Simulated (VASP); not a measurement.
Here is a VASP 6.6.1 calculation.

The input INCAR:

```
PREC = Accurate
ENCUT = 520
EDIFF = 1E-6
ISMEAR = -1
SIGMA = 0.01
LREAL = Auto
LASPH = T
NELM = 80
ALGO = Normal
ISIF = 2
LWAVE = F
LCHARG = F
GGA = PE
NBANDS = 268
NELECT = 468.0
```

The input KPOINTS:

```
regular mesh
0
Gamma
  1 1 1
```

POSCAR

```
HW18Se36
1.0
    9.7497821400      0.0000000800      0.0000000000
   -4.8748911500      8.4435589800      0.0000000000
    0.0000000000      0.0000000000     12.8261208300
W Se H
18 36 1
Direct
    0.2268855171      0.1159072125      0.7482324153
    0.1107505254      0.2185259791      0.2487788148
    0.2250616632      0.4485450697      0.7473558206
    0.1123423146      0.5522300238      0.2486852965
    0.2262097356      0.7811265382      0.7486424334
    0.1109729920      0.8841523174      0.2491984918
    0.5595306745      0.1150453851      0.7485995244
    0.4456223066      0.2185217470      0.2487867038
    0.5613007354      0.4485124801      0.7473767011
    0.4421099824      0.5464104340      0.2478986901
    0.5606288751      0.7834733502      0.7488526947
    0.4407204605      0.8858899941      0.2506071876
    0.8933617448      0.1150601746      0.7486003789
    0.7768898864      0.2159298811      0.2494456554
    0.8930292960      0.4481975752      0.7483370147
    0.7777607563      0.5522771592      0.2486962210
    0.8927518368      0.7811060811      0.7486460858
    0.7830598658      0.8858924618      0.2505980453
    0.1158687148      0.2270458825      0.8789445058
    0.2227565919      0.1076578403      0.3795325903
    0.1147180554      0.2256391166      0.6173732124
    0.2226117918      0.1073580920      0.1182427303
    0.1152258753      0.5589615087      0.8792037744
    0.2213079780      0.4395561879      0.3795947309
    0.1141176341      0.5597023848      0.6171461571
    0.2214101299      0.4397572714      0.1170874469
    0.1155043735      0.8931829195      0.8790793357
    0.2196307264      0.7729872368      0.3809248740
    0.1153136182      0.8928047582      0.6180651204
    0.2225069002      0.7740792271      0.1178000855
    0.4490167246      0.2270420068      0.8789601579
    0.5554676984      0.1083126052      0.3807024081
    0.4487655163      0.2256437077      0.6173597620
    0.5551518216      0.1059163040      0.1182541482
    0.4484762081      0.5591114358      0.8777755758
    0.5560849006      0.4395569940      0.3795692208
    0.4498528524      0.5617753059      0.6177546235
    0.5562172015      0.4397649311      0.1171154813
    0.4484639268      0.8928699395      0.8795854948
    0.5539234482      0.7699379787      0.3749924959
    0.4482580130      0.8933539449      0.6180824934
    0.5563157668      0.7747502461      0.1215756653
    0.7817876334      0.2257640149      0.8793437284
    0.8906977369      0.1083083231      0.3806959617
    0.7817428062      0.2256724683      0.6177600242
    0.8886087276      0.1059053178      0.1182497099
    0.7815697012      0.5589509059      0.8792248309
    0.8889498846      0.4400679407      0.3791195295
    0.7833995131      0.5597009680      0.6171369730
    0.8886326645      0.4394396712      0.1186500119
    0.7822382602      0.8928711340      0.8795718276
    0.8912144991      0.7729813644      0.3809555225
    0.7829247856      0.8933417549      0.6181152553
    0.8894257774      0.7740675202      0.1177682753
    0.5140327144      0.6901474144      0.4886818284
```

Potentials or basis: VASP PAW PBE potentials, release 64 (W_sv, Se, H).

Launch:

```bash
$ cat potpaw_PBE.64/W_sv/POTCAR potpaw_PBE.64/Se/POTCAR potpaw_PBE.64/H/POTCAR > POTCAR
$ mpirun -np 1 vasp_gam > vasp.out
```

Q: What does it give for the largest force?

A: 0.056 eV/Å.

Forces on the atoms (eV/Å):
```
W   -0.002  0.000  0.002
W   -0.006  0.002 -0.003
W    0.004  0.005  0.003
W    0.003  0.001  0.001
W    0.001 -0.001  0.000
W    0.004 -0.009 -0.004
W   -0.002 -0.002  0.002
W    0.008 -0.001 -0.005
W    0.001  0.009  0.001
W    0.002  0.006  0.001
W    0.004  0.004  0.013
W   -0.002  0.005 -0.003
W   -0.001 -0.003  0.002
W   -0.001 -0.002 -0.006
W   -0.004  0.000  0.002
W   -0.002 -0.003 -0.001
W   -0.003  0.001  0.001
W    0.001  0.002 -0.001
Se  -0.001  0.001  0.045
Se  -0.001  0.003  0.053
Se   0.000  0.001 -0.055
Se  -0.001  0.002 -0.056
Se  -0.005  0.001  0.048
Se   0.002 -0.007  0.044
Se  -0.001  0.004 -0.048
Se   0.001  0.001 -0.047
Se   0.001 -0.003  0.043
Se  -0.002  0.003  0.050
Se   0.001 -0.003 -0.049
Se  -0.002  0.002 -0.050
Se   0.003 -0.002  0.046
Se   0.000 -0.003  0.051
Se  -0.001 -0.001 -0.051
Se  -0.004 -0.003 -0.042
Se  -0.003  0.002  0.043
Se  -0.006 -0.004  0.049
Se  -0.005 -0.011 -0.033
Se  -0.004  0.002 -0.047
Se   0.000  0.003  0.047
Se   0.000  0.003  0.015
Se  -0.004  0.002 -0.043
Se   0.002  0.002 -0.049
Se   0.002  0.003  0.052
Se   0.003 -0.002  0.049
Se   0.003 -0.003 -0.050
Se   0.006 -0.004 -0.041
Se   0.004 -0.001  0.045
Se   0.003 -0.003  0.053
Se   0.005  0.003 -0.044
Se  -0.001 -0.005 -0.047
Se  -0.004  0.003  0.046
Se  -0.004  0.004  0.049
Se   0.002  0.003 -0.048
Se   0.002  0.001 -0.048
H    0.000 -0.010  0.018
```

Caveat: the k points lie up to 0.74 Å⁻¹ apart; the cell carries a net charge on a neutralising background, which shifts energy and pressure.

Time and hardware: the PBE single point behind this (55 atoms in its input) took 18 min of wall time on one MPI rank of Intel Xeon 6975P-C (Granite Rapids). The host was shared with other jobs.
